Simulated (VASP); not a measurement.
Set up this calculation in VASP 6.6.1, as the native input.

* Task: single point
* Functional: PBEsol
* Dispersion: D4
* Potentials or basis: VASP PAW PBE potentials, release 64 (C)
* Cutoff: 520 eV
* k mesh: 9 × 9 × 1
* Occupations: gaussian, width 0.04 eV
* Spin: no spin polarisation
* Dipole correction: yes
* Further INCAR settings: ALGO = Normal; EDIFF = 1e-06; NBANDS = 26; NELMDL = -8

The structure of C lies in POSCAR:

```
C
1.0
    4.9137360773      0.0000000000      0.0000000000
   -2.4568680386      4.2554202705      0.0000000000
    0.0000000000      0.0000000000     21.4827011306
C
8
Direct
    0.8341412926      0.3348349914      0.6320929260
    0.8340270321      0.8325253741      0.6320929260
    0.3333333333      0.3333333333      0.6371851530
    0.3318316753      0.8326396345      0.6320929260
    0.0015016581      0.1674746259      0.6320929260
    0.0000000000      0.6666666667      0.6371851530
    0.4991920408      0.1673603655      0.6320929260
    0.4993063012      0.6651650086      0.6320929260
```

One way to write it, as run:

INCAR

```
SYSTEM = C
PREC = Accurate
ENCUT = 520
EDIFF = 1E-6
ISMEAR = 0
SIGMA = 0.04
LREAL = .FALSE.
LASPH = .TRUE.
NELM = 120
ALGO = Normal
ISIF = 2
LWAVE = .FALSE.
LCHARG = .FALSE.
LDIPOL = .TRUE.
IDIPOL = 3
DIPOL = 0.5 0.5 0.633
GGA = PS
IVDW = 13
NBANDS = 26
GGA_COMPAT = .FALSE.
NELMDL = -8
```

KPOINTS

```
Automatic mesh
0
G
  9 9 1
  0 0 0
```

Potentials or basis: VASP PAW PBE potentials, release 64 (C).

Launch:

```bash
$ cat potpaw_PBE.64/C/POTCAR > POTCAR
$ mpirun -np 1 vasp_std > vasp.out
```

Results of the run:

The largest force is 1.408 eV/Å. The band gap on the k mesh is zero (filled and empty bands touch) and the dispersion energy per atom is -0.049 eV.

Caveat: the PAW data sets were made with another functional, which shifts forces and pressure a little.

Wall time 5.4 min on 1 thread of Intel Xeon 8481C, on a shared host, peak memory 0.59 GiB.
